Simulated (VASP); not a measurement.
# BN (P1) in VASP: relaxation of cell and atoms with PBEsol

Aim: the relaxation of cell and atoms of BN with PBEsol.

Program: VASP 6.6.1. These are calculated values, not measurements. Logs are shortened: lines on timing, memory, paths and dates and some standing lists are left out, and cuts for length are marked.

## Step 1: The cell of the first run

The typed cell holds 4 atoms: a = 2.504 Å, b = 2.504 Å, c = 7.112 Å, α = 79.86°, β = 79.86°, γ = 60.00°.

## Step 2: Relaxation of cell and atoms, PBEsol

File INCAR:

```
PREC     = Accurate       # precision mode
ENCUT    = 600            # plane-wave cutoff, eV
EDIFF    = 1E-6           # SCF threshold, eV
ISMEAR   = 0              # smearing method
SIGMA    = 0.05           # smearing width, eV
LREAL    = False          # projectors in reciprocal space
LASPH    = True           # aspherical terms in the spheres
NELM     = 60             # most SCF steps
ALGO     = Normal         # electronic algorithm
ISIF     = 3              # what is computed and relaxed
LWAVE    = False          # write WAVECAR
LCHARG   = False          # write CHGCAR
GGA      = PS             # functional
IBRION   = 2              # ionic algorithm
NSW      = 100            # ionic steps
EDIFFG   = -0.01          # ionic threshold
```

File KPOINTS:

```
Automatic mesh
0
Gamma
  12 12 10
```

File POSCAR:

```
BN
1.0
    1.2520973351     -2.1686962004      0.0000000000
    2.5041946702      0.0000000000      0.0000000000
    1.2520973351     -0.7228987335      6.9630584905
B N
2 2
Direct
    0.4713130276      0.5293013355      0.4988810209
    0.0290632777     -0.0289250301      0.9999900631
    0.8462143424      0.8282710127      0.4853829850
    0.3209763522      0.3389196820      1.0130449310
```

Potentials or basis: VASP PAW PBE potentials, release 64 (B, N).

Run with:

```
$ cat potpaw_PBE.64/B/POTCAR potpaw_PBE.64/N/POTCAR > POTCAR
$ mpirun -np 1 vasp_std > vasp.out
```

OUTCAR:

```text
PREC = Accurate
   ENCUT = 600
   EDIFF = 1E-6
   ISMEAR = 0
   LREAL = False
   LASPH = True
   NELM = 60
   ISIF = 3
   GGA = PS
   IBRION = 2
   NSW = 100
   EDIFFG = -0.01

 ion  position               nearest neighbor table
   1  0.471  0.529  0.499-   3 1.37   3 1.45   3 1.53
   2  0.029  0.971  1.000-   4 1.37   4 1.46   4 1.53
   3  0.846  0.828  0.485-   1 1.37   1 1.45   1 1.53
   4  0.321  0.339  0.013-   2 1.37   2 1.46   2 1.53

  LATTYP: Found a trigonal (rhomboedric) cell.
 ALAT       =     7.1115760460
 COS(alpha) =     0.9380024595

  Lattice vectors:

 A1 = (  -0.0000000000,   1.4457974669,   6.9630584905)
 A2 = (  -1.2520973351,  -0.7228987335,   6.9630584905)
 A3 = (   1.2520973351,  -0.7228987335,   6.9630584905)

Analysis of symmetry for initial positions (statically):
=====================================================================
 Subroutine PRICEL returns:
 Original cell was already a primitive cell.

 Routine SETGRP: Setting up the symmetry group for a
 trigonal (rhombohedral) supercell.

 Subroutine GETGRP returns: Found  1 space group operations
 (whereof  1 operations were pure point group operations)
 out of a pool of 12 trial point group operations.

The static configuration has the point symmetry C_1 .

Analysis of symmetry for dynamics (positions and initial velocities):
=====================================================================
 Subroutine PRICEL returns:
 Original cell was already a primitive cell.

 Routine SETGRP: Setting up the symmetry group for a
 trigonal (rhombohedral) supercell.

 Subroutine GETGRP returns: Found  1 space group operations
 (whereof  1 operations were pure point group operations)
 out of a pool of 12 trial point group operations.

The dynamic configuration has the point symmetry C_1 .

 Subroutine INISYM returns: Found  1 space group operations
 (whereof  1 operations are pure point group operations),
 and found     1 'primitive' translations

----------------------------------------------------------------------------------------

                                     Primitive cell

  volume of cell :      37.8152

  direct lattice vectors                    reciprocal lattice vectors
     1.252097335 -2.168696200  0.000000000     0.000000000 -0.461106539 -0.047871684
     2.504194670  0.000000000  0.000000000     0.399329977  0.230553270 -0.047871684
     1.252097335 -0.722898734  6.963058490     0.000000000  0.000000000  0.143615051

  length of vectors
     2.504194670  2.504194670  7.111576046     0.463584878  0.463584878  0.143615051

  position of ions in fractional coordinates (direct lattice)
     0.471313028  0.529301336  0.498881021
     0.029063278  0.971074970  0.999990063
     0.846214342  0.828271013  0.485382985
     0.320976352  0.338919682  0.013044931

  ion indices of the primitive-cell ions
   primitive index   ion index
                 1           1
                 2           2
                 3           3
                 4           4

----------------------------------------------------------------------------------------

 KPOINTS: Automatic mesh

Automatic generation of k-mesh.
 Grid dimensions read from file:
 generate k-points for:   12   12   10

 Generating k-lattice:

  Cartesian coordinates                     Fractional coordinates (reciprocal lattice)
     0.000000000 -0.038425545 -0.003989307     0.083333333  0.000000000  0.000000000
     0.033277498  0.019212772 -0.003989307    -0.000000000  0.083333333 -0.000000000
     0.000000000  0.000000000  0.014361505     0.000000000  0.000000000  0.100000000

  Length of vectors
     0.038632073  0.038632073  0.014361505

  Shift w.r.t. Gamma in fractional coordinates (k-lattice)
     0.000000000  0.000000000  0.000000000

 -----------------------------------------------------------------------------
|                                                                             |
|           W    W    AA    RRRRR   N    N  II  N    N   GGGG   !!!           |
|           W    W   A  A   R    R  NN   N  II  NN   N  G    G  !!!           |
|           W    W  A    A  R    R  N N  N  II  N N  N  G       !!!           |
|           W WW W  AAAAAA  RRRRR   N  N N  II  N  N N  G  GGG   !            |
|           WW  WW  A    A  R   R   N   NN  II  N   NN  G    G                |
[... 46 lines left out ...]
 [... further k-points ...]
   k-points           NKPTS =    724   k-points in BZ     NKDIM =    724   number of bands    NBANDS=     12
   number of dos      NEDOS =    301   number of ions     NIONS =      4
   total plane-waves  NPLWV =  24000
   dimension x,y,z NGX =    20 NGY =   20 NGZ =   60
   dimension x,y,z NGXF=    40 NGYF=   40 NGZF=  120
   ions per type =               2   2
   NGX,Y,Z   is equivalent  to a cutoff of  13.28, 13.28, 14.03 a.u.
   NGXF,Y,Z  is equivalent  to a cutoff of  26.55, 26.55, 28.05 a.u.
 SYSTEM =  unknown system
   PREC   = accura    normal or accurate (medium, high low for compatibility)
   ISTART =      0    job   : 0-new  1-cont  2-samecut
   ICHARG =      2    charge: 1-file 2-atom 10-const
   ISPIN  =      1    spin polarized calculation?
   LNONCOLLINEAR =      F non collinear calculations
   LSORBIT =      F    spin-orbit coupling
   LASPH  =      T    aspherical Exc in radial PAW
   ENCUT  =  600.0 eV  44.10 Ry    6.64 a.u.   5.00  5.00 14.20*2*pi/ulx,y,z
   NELM   =     60;   NELMIN=  2; NELMDL= -5     # of ELM steps
   EDIFF  = 0.1E-05   stopping-criterion for ELM
   LREAL  =      F    real-space projection
   EDIFFG = -.1E-01   stopping-criterion for IOM
   NSW    =    100    number of steps for IOM
   IBRION =      2    ionic relax: 0-MD 1-quasi-New 2-CG
   NFREE  =      1    steps in history (QN), initial steepest desc. (CG)
   ISIF   =      3    stress and relaxation
   ISYM   =      2    0-nonsym 1-usesym 2-fastsym
   POTIM  = 0.5000    time-step for ionic-motion
   TEBEG  =    0.0;   TEEND  =   0.0 temperature during run
   PSTRESS=    0.0 pullay stress
   NELECT =      16.0000    total number of electrons
   NUPDOWN=      -1.0000    fix difference up-down
   EMIN   =  10.00;   EMAX   =-10.00  energy-range for DOS
   EFERMI =   0.00;   METHOD = LEGACY
   ISMEAR =     0;   SIGMA  =   0.05  broadening in eV -4-tet -1-fermi 0-gaus
   EFERMI_NEDOS =   21; number of points for ismear=-14 and -15
   IALGO  =     38    algorithm
   IMIX   =      4    mixing-type and parameters
     AMIX     =   0.40;   BMIX     =  1.00
     AMIX_MAG =   1.60;   BMIX_MAG =  1.00
  volume/ion in A,a.u.               =       9.45        63.80
  Fermi-wavevector in a.u.,A,eV,Ry     =   1.229021  2.322512 20.551491  1.510492
  Thomas-Fermi vector in A             =   2.363924
   LORBIT       =      0    0 simple, 1 ext, 2 COOP (PROOUT), +10 PAW based schemes
   GGA     = PS    functional components
   LHFCALC =     F    Hartree Fock is set to
   AEXX    =    0.0000 exact exchange contribution
   IVDW    =     0    specifies the selected vdW correction
   LEPSILON=     F    determine dielectric tensor
   LRPA    =     F    only Hartree local field effects (RPA)
 conjugate gradient relaxation of ions
 non-spin polarized calculation
 Gauss-broadening in eV      SIGMA  =   0.05
  energy-cutoff  :      600.00
  volume of cell :       37.82
 maximum number of plane-waves:      1284
   NGX =  9   NGY =  9   NGZ = 29

--------------------------------------- Ionic step        1  -------------------------------------------

 number of electron      16.0000000 magnetization

 Free energy of the ion-electron system (eV)
  ---------------------------------------------------
  ext. energy  EPLUGINS =         0.00000000
  ---------------------------------------------------
  free energy    TOTEN  =       -36.08248159 eV

  energy without entropy =      -36.08248159  energy(sigma->0) =      -36.08248159

------------------------ aborting loop because EDIFF is reached ----------------------------------------

  FORCE on cell =-STRESS in cart. coord.  units (eV):
  Direction    XX          YY          ZZ          XY          YZ          ZX
  --------------------------------------------------------------------------------------
  -------------------------------------------------------------------------------------
  Total        1.0148754      1.2592438     -0.2625171      0.2767627     -0.6112897     -0.3807029
  in kB       42.9988137     53.3523502    -11.1224721     11.7260396    -25.8994680    -16.1298338
  external PRESSURE =      28.4095639 kB  Pullay stress =       0.0000000 kB
[... 95 lines left out ...]
  FREE ENERGIE OF THE ION-ELECTRON SYSTEM (eV)
  ---------------------------------------------------
  free  energy   TOTEN  =       -36.5032098870 eV

  energy  without entropy=      -36.5032098870  energy(sigma->0) =      -36.50320989

 E-fermi :   2.1104     XC(G=0):  -9.9998

 val. band max:        1.8384902193   @ k =  -0.3333   0.3333   0.0000
 cond. band min:       6.0375691500   @ k =   0.5000   0.0000   0.5000
 fundamental gap:      4.1990789306
 Fermi energy:         2.1104116191

 k-point     1 :       0.0000    0.0000    0.0000
  band No.  band energies     occupation
      1     -15.8858      2.00000
      2     -15.6665      2.00000
      3      -4.2701      2.00000
      4      -2.5203      2.00000
      5       0.5162      2.00000
      6       0.5210      2.00000
      7       0.5450      2.00000
      8       0.5505      2.00000
      9       6.6378      0.00000
     10      11.4591      0.00000
     11      13.3568      0.00000
     12      13.3989      0.00000
[... 333 lines left out ...]
      1     -14.3332      2.00000
      2     -14.1809      2.00000
      3      -3.6735      2.00000
      4      -3.6456      2.00000
      5      -2.0885      2.00000
      6      -2.0531      2.00000
      7      -2.0079      2.00000
      8      -0.7244      2.00000
      9       9.2537      0.00000
     10       9.8116      0.00000
     11      10.6691      0.00000
     12      14.0484      0.00000

 [... further k-points ...]

[... ionic steps 4 to 31 ...]

--------------------------------------- Ionic step       32  -------------------------------------------

 number of electron      16.0000000 magnetization

------------------------ aborting loop because EDIFF is reached ----------------------------------------
[... 71 lines left out ...]
--------------------------------------- Ionic step       34  -------------------------------------------

 number of electron      16.0000000 magnetization

 Free energy of the ion-electron system (eV)
  ---------------------------------------------------
  ext. energy  EPLUGINS =         0.00000000
  ---------------------------------------------------
  free energy    TOTEN  =       -36.57863481 eV

  energy without entropy =      -36.57863481  energy(sigma->0) =      -36.57863481

 E-fermi :   2.2939     XC(G=0): -10.1582

 val. band max:        2.0023339856   @ k =  -0.3333   0.3333   0.0000
 cond. band min:       6.1557040744   @ k =   0.5000   0.0000   0.5000
 fundamental gap:      4.1533700888
 Fermi energy:         2.2939245304

 k-point     1 :       0.0000    0.0000    0.0000
  band No.  band energies     occupation
      1     -15.7280      2.00000
      2     -15.4729      2.00000
      3      -4.1809      2.00000
      4      -2.2368      2.00000
      5       0.7010      2.00000
      6       0.7019      2.00000
      7       0.7196      2.00000
      8       0.7218      2.00000
      9       6.9216      0.00000
     10      11.8798      0.00000
     11      13.5276      0.00000
     12      13.5313      0.00000
[... 376 lines left out ...]
  FREE ENERGIE OF THE ION-ELECTRON SYSTEM (eV)
  ---------------------------------------------------
  free  energy   TOTEN  =       -36.5786348091 eV

  energy  without entropy=      -36.5786348091  energy(sigma->0) =      -36.57863481

 reached required accuracy - stopping structural energy minimisation
```

Run time: 1.8 h. Hardware: 1 thread of Oxide Virtual Turin-like, shared host; peak memory 0.47 GiB.

Results:

| Item | Value |
| --- | --- |
| Free energy | -36.5786 eV |
| Relaxed volume | 9.22 Å³/atom |
| Relaxed cell | a = 2.505 Å, b = 2.505 Å, c = 6.944 Å, α = 79.67°, β = 79.41°, γ = 60.00° |
| Space group after relaxing (to 0.1 Å) | Cm (No. 8) |
| Pressure after relaxing | 0.1 GPa |
| Largest force after relaxing | 0.008 eV/Å |
| Band gap on the k mesh | 4.15 eV |

Forces on the atoms (eV/Å):
```
B   -0.002 -0.005  0.005
B    0.004  0.004 -0.005
N    0.000  0.003  0.004
N   -0.003 -0.002 -0.004
```

Final structure:
```yaml
crystal:
  lattice:
    - [1.25243, -2.16921, 0.00433]
    - [2.50488, 0.00001, -0.00122]
    - [1.24887, -0.73919, 6.79042]
  atoms:
    - { symbol: B, position: [0.49223, 0.50871, 0.49735] }
    - { symbol: B, position: [0.00812, 0.99163, 0.00161] }
    - { symbol: N, position: [0.82571, 0.84208, 0.49707] }
    - { symbol: N, position: [0.34151, 0.32515, 0.00126] }
```

Caveat: the PAW data sets were made with another functional, which shifts forces and pressure a little.
